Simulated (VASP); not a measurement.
Set up this calculation in VASP 6.6.1, as the native input.

| Item | Value |
| --- | --- |
| Task | single point |
| Functional | HSE06 |
| Potentials or basis | VASP PAW PBE potentials, release 64 (Te, Mo_sv) |
| Cutoff | 400 eV |
| k mesh | 6 × 6 × 1 |
| Occupations | gaussian, width 0.04 eV |
| Spin | no spin polarisation |
| Dipole correction | yes |
| Grid for exact exchange (PRECFOCK) | Normal |
| Further INCAR settings | ALGO = Normal; EDIFF = 1e-06; NBANDS = 20 |
| Share of exact exchange | 0.25 |
| Screening parameter | 0.2079 1/Å |

Te2Mo, a slab with vacuum:

```
CELL_PARAMETERS angstrom
3.52314 0.00000 0.00000
-1.76157 3.05113 0.00000
0.00000 0.00000 24.70000
ATOMIC_POSITIONS crystal
Te 0.66667 0.33333 0.30702
Te 0.66667 0.33333 0.45175
Mo 0.33333 0.66667 0.37935
```

One way to write it, as run:

POSCAR

```
Te2Mo
1.0
    3.5231397407      0.0000000000      0.0000000000
   -1.7615698703      3.0511285165      0.0000000000
    0.0000000000      0.0000000000     24.7000000000
Te Mo
2 1
Direct
    0.6666666667      0.3333333333      0.3070171657
    0.6666666667      0.3333333333      0.4517492335
    0.3333333333      0.6666666667      0.3793455405
```

INCAR.step1

```
PREC = Accurate ; ENCUT = 400
EDIFF = 1E-5 ; ISMEAR = 0
SIGMA = 0.04 ; LREAL = False
LASPH = True ; NELM = 120
ALGO = Normal ; ISIF = 2
LWAVE = True ; LCHARG = False
LDIPOL = True ; IDIPOL = 3
DIPOL = 0.5 0.5 0.379 ; GGA = PE
NBANDS = 20 ; GGA_COMPAT = False
NELMDL = -8
```

INCAR.step2

```
PREC = Accurate ; ENCUT = 400
EDIFF = 1E-6 ; ISMEAR = 0
SIGMA = 0.04 ; LREAL = False
LASPH = True ; NELM = 120
ALGO = Normal ; ISIF = 2
LWAVE = False ; LCHARG = False
LDIPOL = True ; IDIPOL = 3
DIPOL = 0.5 0.5 0.379 ; GGA = PE
LHFCALC = True ; HFSCREEN = 0.2079
PRECFOCK = Normal ; ISTART = 1
NBANDS = 20 ; GGA_COMPAT = False
```

KPOINTS

```
Automatic mesh
0
Gamma
  6 6 1
```

Potentials or basis: VASP PAW PBE potentials, release 64 (Te, Mo_sv).

Run with:

```console
$ cat potpaw_PBE.64/Te/POTCAR potpaw_PBE.64/Mo_sv/POTCAR > POTCAR
$ cp INCAR.step1 INCAR
$ mpirun -np 1 vasp_std > vasp.out
$ cp INCAR.step2 INCAR
$ mpirun -np 1 vasp_std > vasp.out
```

It gave:

```
Largest force          : 0.094 eV/Å
Band gap on the k mesh : 1.54 eV
```

Caveat: the PAW data sets were made with another functional, which shifts forces and pressure a little; spin-orbit coupling is left out, which moves the levels of the heavy elements.

Wall time 18 min on 1 thread of AMD EPYC 7R43 64-Core Processor (Zen 3), with other jobs on the host, peak memory 0.4 GiB.
